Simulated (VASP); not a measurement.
Input of a VASP 6.6.1 run:

Contents of INCAR:

```
SYSTEM = SiRu
  PREC = Accurate
  ENCUT = 500
  EDIFF = 1E-6
  ISMEAR = 0
  SIGMA = 0.2
  LREAL = .FALSE.
  LASPH = .TRUE.
  NELM = 120
  ALGO = Normal
  ISIF = 2
  LWAVE = .FALSE.
  LCHARG = .FALSE.
  GGA = PE
  NBANDS = 46
  GGA_COMPAT = .FALSE.
```

Contents of KPOINTS:

```
Automatic mesh
0
G
  8 4 4
  0 0 0
```

File POSCAR:

```
SiRu
1.0
    0.0000000000     -2.9365202287      0.0000000000
   -5.8730404574      0.0000000000      0.0000000000
    0.0000000000      0.0000000000     -5.8730404574
Si Ru
4 4
Direct
    0.5000000000      0.7500000000      0.7500000000
    0.5000000000      0.7500000000      0.2500000000
    0.5000000000      0.2500000000      0.7500000000
    0.5000000000      0.2500000000      0.2500000000
    1.0000000000      1.0000000000      1.0000000000
    1.0000000000      1.0000000000      0.5000000000
    1.0000000000      0.5000000000      1.0000000000
    1.0000000000      0.5000000000      0.5000000000
```

Potentials or basis: VASP PAW PBE potentials, release 64 (Si, Ru_pv).

Launch:

```bash
$ cat potpaw_PBE.64/Si/POTCAR potpaw_PBE.64/Ru_pv/POTCAR > POTCAR
$ mpirun -np 1 vasp_std > vasp.out
```

**Question.** Predict the pressure.

**Answer.** -0.6 GPa.

**Question.** What does it give for the band gap on the k mesh?

**Answer.** Zero (bands 36 and 37 overlap by 1.27 eV).

Cost: the PBE single point behind this (8 atoms in its input) took 3.1 min on one MPI rank of Intel Xeon 8259CL. The host was shared with other jobs.
